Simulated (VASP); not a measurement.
Set up this calculation in VASP 6.6.1, as the native input.

```yaml
Task: single point
Functional: PBE
Potentials_or_basis: VASP PAW PBE potentials, release 64 (Rb_sv, Os)
Cutoff: 520 eV
k_mesh: 6 × 6 × 6
Occupations: gaussian, width 0.1 eV
Spin: no spin polarisation
Dipole_correction: no
Further_INCAR_settings: ALGO = Normal; EDIFF = 1e-06; NBANDS = 24
```

The structure of RbOs3 lies in POSCAR:

```
RbOs3
1.0
   -2.2224427061      2.2224427061      3.4480008741
    2.2224427061     -2.2224427061      3.4480008741
    2.2224427061      2.2224427061     -3.4480008741
Rb Os
1 3
Direct
    0.0000000000      0.0000000000      0.0000000000
    0.5000000000      0.5000000000      0.0000000000
    0.2500000000      0.7500000000      0.5000000000
    0.7500000000      0.2500000000      0.5000000000
```

These files were run (other wordings do the same):

INCAR

```
PREC = Accurate
ENCUT = 520
EDIFF = 1E-6
ISMEAR = 0
SIGMA = 0.1
LREAL = False
LASPH = True
NELM = 60
ALGO = Normal
ISIF = 2
LWAVE = False
LCHARG = False
GGA = PE
NBANDS = 24
```

KPOINTS

```
Automatic mesh
0
Gamma
  6 6 6
```

Potentials or basis: VASP PAW PBE potentials, release 64 (Rb_sv, Os).

Run with:

```sh
$ cat potpaw_PBE.64/Rb_sv/POTCAR potpaw_PBE.64/Os/POTCAR > POTCAR
$ mpirun -np 1 vasp_std > vasp.out
```

It gave:

```
Pressure               : 0.7 GPa
Band gap on the k mesh : zero (an odd number of electrons rules out a gap without spin polarisation)
```

Caveat: spin-orbit coupling is left out, which moves the levels of the heavy elements.

It took 33 s on 1 thread of Intel(R) Xeon(R) Platinum 8488C (Sapphire Rapids) (shared host), peak memory 0.22 GiB.
